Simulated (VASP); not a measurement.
Write the native input for VASP 6.6.1 that does the following.

| Property | Result |
| --- | --- |
| Task | single point |
| Functional | PBE |
| Potentials or basis | VASP PAW PBE potentials, release 64 (Ge_d, P) |
| Cutoff | 520 eV |
| k mesh | 4 × 4 × 4 |
| Occupations | gaussian, width 0.2 eV |
| Spin | no spin polarisation |
| Dipole correction | no |
| Further INCAR settings | ALGO = Normal; EDIFF = 1e-06; NBANDS = 44 |

The structure of Ge3P5 lies in POSCAR:

```
Ge3P5
1.0
    5.1222815586      0.0000000000      0.0000000000
    0.0000000000      5.1222815586      0.0000000000
    0.0000000000      0.0000000000      5.1222815586
Ge P
3 5
Direct
    0.0000000000      0.5000000000      0.5000000000
    0.5000000000      0.0000000000      0.5000000000
    0.5000000000      0.5000000000      0.0000000000
    0.5000000000      0.5000000000      0.5000000000
    0.5000000000      0.0000000000      0.0000000000
    0.0000000000      0.0000000000      0.0000000000
    0.0000000000      0.5000000000      0.0000000000
    0.0000000000      1.0000000000      0.5000000000
```

These files were run (other wordings do the same):

INCAR

```
SYSTEM = Ge3P5
PREC = Accurate
ENCUT = 520
EDIFF = 1E-6
ISMEAR = 0
SIGMA = 0.2
LREAL = .False.
LASPH = .True.
NELM = 100
ALGO = Normal
ISIF = 2
LWAVE = .False.
LCHARG = .False.
GGA = PE
NBANDS = 44
```

KPOINTS

```
Automatic mesh
0
Gamma
  4 4 4
  0 0 0
```

Potentials or basis: VASP PAW PBE potentials, release 64 (Ge_d, P).

Run with:

```sh
$ cat potpaw_PBE.64/Ge_d/POTCAR potpaw_PBE.64/P/POTCAR > POTCAR
$ mpirun -np 1 vasp_std > vasp.out
```

It gave:

* Pressure: -0.8 GPa
* Band gap on the k mesh: zero (an odd number of electrons rules out a gap without spin polarisation)

Caveat: an odd number of electrons without spin polarisation forces a metal; a magnetic or distorted state may lie lower.

Wall time 28 s on 1 thread of Intel(R) Xeon(R) 6975P-C (Granite Rapids), with other jobs on the host, peak memory 0.24 GiB.
